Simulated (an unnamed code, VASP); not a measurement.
**CsCl: VASP beside the unnamed code**

```
CELL_PARAMETERS angstrom
4.20565 0.00000 0.00000
0.00000 4.20565 0.00000
0.00000 0.00000 4.20565
ATOMIC_POSITIONS crystal
Cs 0.00000 0.00000 0.00000
Cl 0.50000 0.50000 0.50000
```

Alike in both runs: task single point; functional PBE; k mesh 6 × 6 × 6; occupations gaussian, width 0.02 eV; no spin polarisation.

|  | VASP | unnamed code |
| --- | --- | --- |
| version | VASP 6.6.1 | unnamed code |
| potentials or method | VASP PAW PBE potentials, release 64 (Cs_sv, Cl), cutoff 500 eV | scalar-relativistic, plane waves, PAW |
| valence electrons in the cell | 16 | 16 |

|  | VASP | unnamed code | unnamed code less VASP |
| --- | --- | --- | --- |
| gap on the k mesh at the Fermi level (eV) | 5.00 | 5.01 | +0.010 |
| least direct gap on the mesh (eV) | 5.00 | 5.01 | +0.010 |

Neither program's run includes spin-orbit coupling.

Run times:

|  | VASP | unnamed code |
| --- | --- | --- |
| wall time | not given | 2.1 s |
| run on | 1 core | 1 thread |
| processor | Intel Xeon 8259CL | Intel Xeon Platinum 8259CL (Skylake/Cascade Lake) |
| launch command | `mpirun -np 1 vasp_std > vasp.out` | `dft run input.yaml --threads 1 --pin off --max-ram 2560MiB --backend cpu --events-out ev --progress --plain --runs-dir out` |

Each time is that of a single run on a host shared with other jobs, which can slow it. A run may also have computed things that aren't shown. The unnamed code was a development build.
